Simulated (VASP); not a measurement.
Here is a VASP 6.6.1 calculation.

Contents of INCAR:

```
  PREC = Accurate
  ENCUT = 600
  EDIFF = 1E-6
  ISMEAR = 0
  SIGMA = 0.05
  LREAL = False
  LASPH = True
  NELM = 200
  ALGO = Normal
  ISIF = 2
  LWAVE = False
  LCHARG = True
  ISPIN = 2
  MAGMOM = 0.64 0.64 0.35 0.35
  LORBIT = 11
  LMAXMIX = 4
  LDAU = True
  LDAUTYPE = 2
  LDAUL = 2 -1
  LDAUU = 4 0
  LDAUJ = 0 0
  LDAUPRINT = 1
  GGA = PE
  LELF = True
  LVHAR = True
  NBANDS = 29
  GGA_COMPAT = False
```

KPOINTS

```
regular mesh
0
Gamma
  8 8 4
```

The input POSCAR:

```
CuO
1.0
    2.2027999804     -1.8867698971      0.1456894317
    2.2027999804      1.8867698971      0.1456894317
   -0.4808698483      0.0000000000      5.1815840324
Cu O
2 2
Direct
    0.0000000000      0.5000000000      0.0000000000
    0.5000000000      0.0000000000      0.5000000000
    0.5100042567      0.4899957433      0.2500000000
    0.4899957433      0.5100042567      0.7500000000
```

Potentials or basis: VASP PAW PBE potentials, release 64 (Cu, O).

Launch:

```console
$ cat potpaw_PBE.64/Cu/POTCAR potpaw_PBE.64/O/POTCAR > POTCAR
$ mpirun -np 1 vasp_std > vasp.out
```

(1) Predict the site moments.

(2) Estimate the net moment.

(3) Estimate the pressure.

## Answers

(1) Cu +0.63; O +0.30 μB.

(2) 1.95 μB per cell.

(3) 1.8 GPa.

Time and hardware: the PBE+U single point behind this (4 atoms in its input) needed 7 min of wall time on one MPI rank of virtual AMD Turin. The host was shared, so the time is rough.
